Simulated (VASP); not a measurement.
**ReBi (rocksalt type): single point with LDA**

ReBi (rocksalt type):

```xyz
2
Lattice="0.0000 2.6561 2.6561 2.6561 0.0000 2.6561 2.6561 2.6561 0.0000" Properties=species:S:1:pos:R:3 pbc="T T T"
Re    0.0000    0.0000    0.0000
Bi    2.6561    2.6561    2.6561
```

```yaml
Program: VASP 6.6.1
Task: single point
Functional: LDA
Potentials_or_basis: VASP PAW LDA potentials, release 64 (Re, Bi_d)
Cutoff: 600 eV
k_mesh: 12 × 12 × 12
Occupations: fermi-dirac, width 0.1 eV
Spin: no spin polarisation
Dipole_correction: no
Further_INCAR_settings: ALGO = Normal; EDIFF = 1e-06; NBANDS = 18
```

| Item | Value |
| --- | --- |
| Pressure | 23.4 GPa |
| Band gap on the k mesh | zero (bands 11 and 12 overlap by 0.34 eV) |

Levels at points of the mesh, in eV from the Fermi level:
```tsv
k point	band 9	band 10	band 11	band 12	band 13	band 14
(0.00, 0.00, 0.00)	-1.74	-0.91	-0.91	1.99	1.99	1.99
(0.50, 0.00, 0.00)	-4.33	-0.50	-0.50	-0.04	4.26	7.33
(0.50, 0.50, 0.00)	-1.38	-1.38	-0.22	0.27	0.27	0.84
```

Run time: 32 s on 1 thread of Intel Xeon 8481C, on a shared host, peak memory 0.2 GiB.

Caveat: the cell stands under pressure; spin-orbit coupling is left out, which moves the levels of the heavy elements.
